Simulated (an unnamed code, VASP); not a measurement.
## One calculation of Co, two programs

```
Co
1.0
     2.45640    0.00000    0.00000
     0.00000    3.97209    0.00000
     0.00000    0.00000   20.96370
Co
6
Direct
  0.75000 0.75000 0.38570
  0.25000 0.25000 0.41442
  0.25000 0.75000 0.48366
  0.75000 0.25000 0.51634
  0.75000 0.75000 0.58558
  0.25000 0.25000 0.61430
```

Alike in both runs: functional PBEsol; k mesh 15 × 9 × 1; occupations fermi-dirac, width 0.1 eV; collinear spin.

The unnamed code relaxed the structure, and its values are those at the end. VASP's run is a single point on that final structure, the one shown.

|  | VASP | unnamed code |
| --- | --- | --- |
| version | VASP 6.6.1 | unnamed code |
| potentials or method | VASP PAW PBE potentials, release 64 (Co) | PAW with the unnamed code's default frozen-core files, scalar-relativistic |
| plane-wave cutoff (eV) | 520 | 420 |
| valence electrons in the cell | 54 | 102 |

The unnamed code gave:

```
rms of the force components (eV/Å)                            : 0.002
net moment per atom (μB)                                      : 1.68
size of the moment on the site where the two differ most (μB) : 1.69
```

Task: What did VASP give for the same quantities?

Result: rms of the force components (eV/Å): 0.013; net moment per atom (μB): 1.68; size of the moment on the site where the two differ most (μB): 1.63.

VASP's potentials were made for PBE, not for PBEsol. Site moments also hang on the region over which each program counts them. VASP's potentials hold 54 valence electrons a cell and the unnamed code's 102, so a difference there can come from the potentials and not from the codes. The unnamed code's warnings: stress scf threshold loose, xc potential rough in thin density.

How long it took:

- unnamed code: 212 s of wall time on 3 threads of an Intel Xeon Platinum 8488C (Sapphire Rapids), started by `dft run input.yaml --threads 3 --pin off --max-ram 9216MiB --backend cpu --events-out ev --progress --plain --runs-dir out`.

Each run was timed once on a shared host, so it is rough. The unnamed code's time covers its whole relaxation, of 4 steps. The unnamed code was a development build. These times show the scale of the cost.
